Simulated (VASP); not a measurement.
# PtF2 (I4_1md) in VASP: relaxation of cell and atoms with PBE

Aim: the relaxation of cell and atoms of PtF2 with PBE.

All numbers are computed with VASP 6.6.1; they aren't measurements. Logs are shortened: lines on timing, memory, paths and dates and some standing lists are left out, and cuts for length are marked.

## (1) The cell of the first run

Symmetry: I4_1md, No. 109, tetragonal system. Conventional cell: a = 5.267 Å, b = 5.267 Å, c = 6.471 Å, α = 90.00°, β = 90.00°, γ = 90.00°. Within 2.0 Å of Pt (site symmetry 2mm) lie 1 F at 1.49 Å. Within 1.7 Å of F (site symmetry 2mm) lie 1 F at 1.25 Å. Within 1.7 Å of F (site symmetry 2mm) lie 1 F at 1.25 Å and 1 Pt at 1.49 Å.

The cell was generated, and may not be a known phase.

## (2) Relaxation of cell and atoms, PBE

INCAR

```
SYSTEM = PtF2
PREC = Accurate
ENCUT = 600
EDIFF = 1E-7
ISMEAR = 0
SIGMA = 0.15
LREAL = .False.
LASPH = .True.
NELM = 120
ALGO = Normal
ISIF = 3
LWAVE = .False.
LCHARG = .False.
GGA = PE
IBRION = 2
NSW = 36
EDIFFG = -0.08
GGA_COMPAT = .False.
NELMIN = 4
```

KPOINTS

```
regular mesh
0
Gamma
  3 3 3
  0 0 0
```

POSCAR

```
PtF2
1.0
   -2.6334633400      2.6334633400      3.2356331700
    2.6334633400     -2.6334633400      3.2356331700
    2.6334633400      2.6334633400     -3.2356331700
Pt F
2 4
Direct
    0.4908106300      0.4908106300      0.0000000000
    0.2408106300      0.7408106300      0.5000000000
    0.9134773800      0.9134773800      0.0000000000
    0.6634773800      0.1634773800      0.5000000000
    0.7207325400      0.7207325400      0.0000000000
    0.4707325400      0.9707325400      0.5000000000
```

Potentials or basis: VASP PAW PBE potentials, release 64 (Pt, F).

Launch:

```bash
cat potpaw_PBE.64/Pt/POTCAR potpaw_PBE.64/F/POTCAR > POTCAR
mpirun -np 1 vasp_std > vasp.out
```

OUTCAR:

```text
SYSTEM = PtF2
   PREC = Accurate
   ENCUT = 600
   EDIFF = 1E-7
   ISMEAR = 0
   LREAL = .False.
   LASPH = .True.
   NELM = 120
   ISIF = 3
   GGA = PE
   IBRION = 2
   NSW = 36
   EDIFFG = -0.08
   NELMIN = 4

 ion  position               nearest neighbor table
   1  0.491  0.491  0.000-   5 1.49   6 2.64   6 2.64   2 3.09   2 3.09   2 3.09   2 3.09
   2  0.241  0.741  0.500-   6 1.49   5 2.64   5 2.64   1 3.09   1 3.09   1 3.09   1 3.09
   3  0.913  0.913  0.000-   5 1.25
   4  0.663  0.163  0.500-   6 1.25
   5  0.721  0.721  0.000-   3 1.25   1 1.49   2 2.64   2 2.64
   6  0.471  0.971  0.500-   4 1.25   2 1.49   1 2.64   1 2.64

  LATTYP: Found a body centered tetragonal cell.
 ALAT       =     5.2669266800
 C/A-ratio  =     1.2286607984

  Lattice vectors:

 A1 = (  -2.6334633400,   2.6334633400,   3.2356331700)
 A2 = (   2.6334633400,  -2.6334633400,   3.2356331700)
 A3 = (   2.6334633400,   2.6334633400,  -3.2356331700)

Analysis of symmetry for initial positions (statically):
=====================================================================
 Subroutine PRICEL returns:
 Original cell was already a primitive cell.

 Routine SETGRP: Setting up the symmetry group for a
 body centered tetragonal supercell.

 Subroutine GETGRP returns: Found  8 space group operations
 (whereof  4 operations were pure point group operations)
 out of a pool of 16 trial point group operations.

The static configuration has the point symmetry C_2v.
 The point group associated with its full space group is C_4v.

Analysis of symmetry for dynamics (positions and initial velocities):
=====================================================================
 Subroutine PRICEL returns:
 Original cell was already a primitive cell.

 Routine SETGRP: Setting up the symmetry group for a
 body centered tetragonal supercell.

 Subroutine GETGRP returns: Found  8 space group operations
 (whereof  4 operations were pure point group operations)
 out of a pool of 16 trial point group operations.

The dynamic configuration has the point symmetry C_2v.
 The point group associated with its full space group is C_4v.

 Subroutine INISYM returns: Found  8 space group operations
 (whereof  4 operations are pure point group operations),
 and found     1 'primitive' translations

----------------------------------------------------------------------------------------

                                     Primitive cell

  volume of cell :      89.7581

  direct lattice vectors                    reciprocal lattice vectors
    -2.633463340  2.633463340  3.235633170     0.000000000  0.189864044  0.154529260
     2.633463340 -2.633463340  3.235633170     0.189864044  0.000000000  0.154529260
     2.633463340  2.633463340 -3.235633170     0.189864044  0.189864044  0.000000000

  length of vectors
     4.933516022  4.933516022  4.933516022     0.244801241  0.244801241  0.268508306

  position of ions in fractional coordinates (direct lattice)
     0.490810630  0.490810630  0.000000000
     0.240810630  0.740810630  0.500000000
     0.913477380  0.913477380  0.000000000
     0.663477380  0.163477380  0.500000000
     0.720732540  0.720732540  0.000000000
     0.470732540  0.970732540  0.500000000

  ion indices of the primitive-cell ions
   primitive index   ion index
                 1           1
                 2           2
                 3           3
                 4           4
                 5           5
                 6           6

----------------------------------------------------------------------------------------

 KPOINTS: regular mesh

Automatic generation of k-mesh.
 Grid dimensions read from file:
 generate k-points for:    3    3    3

 Generating k-lattice:

  Cartesian coordinates                     Fractional coordinates (reciprocal lattice)
     0.000000000  0.063288015  0.051509753     0.333333333 -0.000000000  0.000000000
     0.063288015  0.000000000  0.051509753    -0.000000000  0.333333333  0.000000000
     0.063288015  0.063288015  0.000000000     0.000000000  0.000000000  0.333333333

  Length of vectors
     0.081600414  0.081600414  0.089502769

  Shift w.r.t. Gamma in fractional coordinates (k-lattice)
     0.000000000  0.000000000  0.000000000

 Subroutine IBZKPT returns following result:
 ===========================================

 Found      6 irreducible k-points:

 Following reciprocal coordinates:
            Coordinates               Weight
  0.000000  0.000000  0.000000      1.000000
  0.333333  0.000000  0.000000      8.000000
  0.333333  0.333333  0.000000      8.000000
 -0.333333  0.333333  0.000000      4.000000
 -0.333333  0.333333  0.333333      4.000000
 -0.333333 -0.333333  0.333333      2.000000
   k-points           NKPTS =      6   k-points in BZ     NKDIM =      6   number of bands    NBANDS=     28
   number of dos      NEDOS =    301   number of ions     NIONS =      6
   total plane-waves  NPLWV =  64000
   dimension x,y,z NGX =    40 NGY =   40 NGZ =   40
   dimension x,y,z NGXF=    80 NGYF=   80 NGZF=   80
   ions per type =               2   4
   NGX,Y,Z   is equivalent  to a cutoff of  13.48, 13.48, 13.48 a.u.
   NGXF,Y,Z  is equivalent  to a cutoff of  26.96, 26.96, 26.96 a.u.
 SYSTEM =  PtF2
   PREC   = accura    normal or accurate (medium, high low for compatibility)
   ISTART =      0    job   : 0-new  1-cont  2-samecut
   ICHARG =      2    charge: 1-file 2-atom 10-const
   ISPIN  =      1    spin polarized calculation?
   LNONCOLLINEAR =      F non collinear calculations
   LSORBIT =      F    spin-orbit coupling
   LASPH  =      T    aspherical Exc in radial PAW
   ENCUT  =  600.0 eV  44.10 Ry    6.64 a.u.   9.85  9.85  9.85*2*pi/ulx,y,z
   NELM   =    120;   NELMIN=  4; NELMDL= -5     # of ELM steps
   EDIFF  = 0.1E-06   stopping-criterion for ELM
   LREAL  =      F    real-space projection
   EDIFFG = -.8E-01   stopping-criterion for IOM
   NSW    =     36    number of steps for IOM
   IBRION =      2    ionic relax: 0-MD 1-quasi-New 2-CG
   NFREE  =      1    steps in history (QN), initial steepest desc. (CG)
   ISIF   =      3    stress and relaxation
   ISYM   =      2    0-nonsym 1-usesym 2-fastsym
   POTIM  = 0.5000    time-step for ionic-motion
   TEBEG  =    0.0;   TEEND  =   0.0 temperature during run
   PSTRESS=    0.0 pullay stress
   NELECT =      48.0000    total number of electrons
   NUPDOWN=      -1.0000    fix difference up-down
   EMIN   =  10.00;   EMAX   =-10.00  energy-range for DOS
   EFERMI =   0.00;   METHOD = LEGACY
   ISMEAR =     0;   SIGMA  =   0.15  broadening in eV -4-tet -1-fermi 0-gaus
   EFERMI_NEDOS =   21; number of points for ismear=-14 and -15
   IALGO  =     38    algorithm
   IMIX   =      4    mixing-type and parameters
     AMIX     =   0.40;   BMIX     =  1.00
     AMIX_MAG =   1.60;   BMIX_MAG =  1.00
  volume/ion in A,a.u.               =      14.96       100.95
  Fermi-wavevector in a.u.,A,eV,Ry     =   1.328813  2.511093 24.024417  1.765745
  Thomas-Fermi vector in A             =   2.458023
   LORBIT       =      0    0 simple, 1 ext, 2 COOP (PROOUT), +10 PAW based schemes
   GGA     = PE    functional components
   LHFCALC =     F    Hartree Fock is set to
   AEXX    =    0.0000 exact exchange contribution
   IVDW    =     0    specifies the selected vdW correction
   LEPSILON=     F    determine dielectric tensor
   LRPA    =     F    only Hartree local field effects (RPA)
 conjugate gradient relaxation of ions
 non-spin polarized calculation
 Gauss-broadening in eV      SIGMA  =   0.15
  energy-cutoff  :      600.00
  volume of cell :       89.76
 maximum number of plane-waves:      3014
   NGX = 19   NGY = 19   NGZ = 19

--------------------------------------- Ionic step        1  -------------------------------------------

 number of electron      48.0000006 magnetization

 Free energy of the ion-electron system (eV)
  ---------------------------------------------------
  ext. energy  EPLUGINS =         0.00000000
  ---------------------------------------------------
  free energy    TOTEN  =         5.02113990 eV

  energy without entropy =        5.05490701  energy(sigma->0) =        5.03802345

------------------------ aborting loop because EDIFF is reached ----------------------------------------

  FORCE on cell =-STRESS in cart. coord.  units (eV):
  Direction    XX          YY          ZZ          XY          YZ          ZX
  --------------------------------------------------------------------------------------
  -------------------------------------------------------------------------------------
  Total        3.5006328      3.5006328    156.8331323      0.0000000      0.0000000      0.0000000
  in kB       62.4860858     62.4860858   2799.4619855      0.0000000      0.0000000      0.0000000
  external PRESSURE =     974.8113857 kB  Pullay stress =       0.0000000 kB
[... 101 lines left out ...]
  FREE ENERGIE OF THE ION-ELECTRON SYSTEM (eV)
  ---------------------------------------------------
  free  energy   TOTEN  =       -11.3143287153 eV

  energy  without entropy=      -11.0677696613  energy(sigma->0) =      -11.19104919

 E-fermi :  -1.1271     XC(G=0):  -8.8691

 val. band max:       -1.1705107461   @ k =   0.3333   0.0000   0.0000
 cond. band min:      -1.1056157297   @ k =  -0.3333  -0.3333   0.3333
 fundamental gap:      0.0648950164
 Fermi energy:        -1.1270510498

 k-point     1 :       0.0000    0.0000    0.0000
  band No.  band energies     occupation
      1     -22.3413      2.00000
      2     -22.1087      2.00000
      3     -20.7820      2.00000
      4     -20.6843      2.00000
      5      -4.9836      2.00000
      6      -4.5718      2.00000
[... 175 lines left out ...]
     27       0.0081      0.00000
     28       1.4908      0.00000

 E-fermi :   0.8664     XC(G=0):  -9.7848

 val. band max:        0.8269212677   @ k =  -0.3333  -0.3333   0.3333
 cond. band min:       0.9255712696   @ k =  -0.3333   0.3333   0.3333
 fundamental gap:      0.0986500019
 Fermi energy:         0.8664089505

 k-point     1 :       0.0000    0.0000    0.0000
  band No.  band energies     occupation
      1     -22.6389      2.00000
      2     -22.2656      2.00000
      3     -19.7190      2.00000
      4     -19.5299      2.00000
      5      -5.5128      2.00000
      6      -5.3093      2.00000
[... 175 lines left out ...]
     27       2.6628      0.00000
     28       3.8090      0.00000

 E-fermi :   4.1572     XC(G=0): -11.0933

 val. band max:        4.0617837451   @ k =   0.3333   0.0000   0.0000
 cond. band min:       4.1808304975   @ k =  -0.3333  -0.3333   0.3333
 fundamental gap:      0.1190467524
 Fermi energy:         4.1572432455

 k-point     1 :       0.0000    0.0000    0.0000
  band No.  band energies     occupation
      1     -19.9637      2.00000
      2     -19.3216      2.00000
      3     -19.0765      2.00000
      4     -19.0471      2.00000
      5      -3.4322      2.00000
      6      -2.9967      2.00000
[... 175 lines left out ...]
     27       8.5188      0.00000
     28      10.4274      0.00000

[... ionic steps 4 to 21 ...]

--------------------------------------- Ionic step       22  -------------------------------------------

 number of electron      47.9999995 magnetization

------------------------ aborting loop because EDIFF is reached ----------------------------------------
[... 75 lines left out ...]
--------------------------------------- Ionic step       24  -------------------------------------------

 number of electron      47.9999990 magnetization

 Free energy of the ion-electron system (eV)
  ---------------------------------------------------
  ext. energy  EPLUGINS =         0.00000000
  ---------------------------------------------------
  free energy    TOTEN  =       -22.38015986 eV

  energy without entropy =      -22.29750879  energy(sigma->0) =      -22.33883433

 E-fermi :   2.6194     XC(G=0): -10.4057

 val. band max:        2.5396041136   @ k =   0.0000   0.0000   0.0000
 cond. band min:       2.6256405811   @ k =  -0.3333  -0.3333   0.3333
 fundamental gap:      0.0860364676
 Fermi energy:         2.6193997400

 k-point     1 :       0.0000    0.0000    0.0000
  band No.  band energies     occupation
      1     -20.6717      2.00000
      2     -20.1709      2.00000
      3     -20.0635      2.00000
      4     -20.0166      2.00000
      5      -4.1406      2.00000
      6      -3.8372      2.00000
[... 208 lines left out ...]
  FREE ENERGIE OF THE ION-ELECTRON SYSTEM (eV)
  ---------------------------------------------------
  free  energy   TOTEN  =       -22.3801598634 eV

  energy  without entropy=      -22.2975087935  energy(sigma->0) =      -22.33883433

 reached required accuracy - stopping structural energy minimisation
```

It took 13 min on 1 thread of Intel Xeon (Emerald Rapids), shared host; peak memory 0.25 GiB.

Results:

* Free energy: -22.3802 eV
* Relaxed volume: 13.88 Å³/atom
* Relaxed cell: a = 4.868 Å, b = 4.868 Å, c = 4.868 Å, α = 118.52°, β = 118.52°, γ = 92.58°
* Space group after relaxing (to 0.1 Å): I4_1/amd (No. 141)
* Pressure after relaxing: 0.5 GPa
* Largest force after relaxing: 0.055 eV/Å
* Band gap on the k mesh: zero (bands 24 and 25 overlap by 0.23 eV)

Forces in eV/Å, atoms in the order of the input:
```
Pt   0.000  0.000  0.041
Pt   0.000  0.000  0.041
F    0.000  0.000  0.014
F    0.000  0.000  0.014
F    0.000  0.000 -0.055
F    0.000  0.000 -0.055
```

Stress tensor (GPa, compression positive):
```
0.48 0.00 0.00
0.00 0.48 0.00
0.00 0.00 0.67
```

Final structure:
```yaml
crystal:
  lattice:
    - [-2.48788, 2.48788, 3.36357]
    - [2.48788, -2.48788, 3.36357]
    - [2.48788, 2.48788, -3.36357]
  atoms:
    - { symbol: Pt, position: [0.37487, 0.37487, 0.00000] }
    - { symbol: Pt, position: [0.12487, 0.62487, 0.50000] }
    - { symbol: F, position: [0.08015, 0.08015, 0.00000] }
    - { symbol: F, position: [0.83015, 0.33015, 0.50000] }
    - { symbol: F, position: [0.67000, 0.67000, 0.00000] }
    - { symbol: F, position: [0.42000, 0.92000, 0.50000] }
```

Caveat: the k points lie up to 0.52 Å⁻¹ apart in the final cell; the standard files for N, O and F lose accuracy on very short bonds; spin-orbit coupling is left out, which moves the levels of the heavy elements; the relaxation stopped at a loose force limit of 0.08 eV/Å, so its end isn't a converged minimum.

The gap in the log of VASP goes by the Fermi energy; the results here count the filled bands.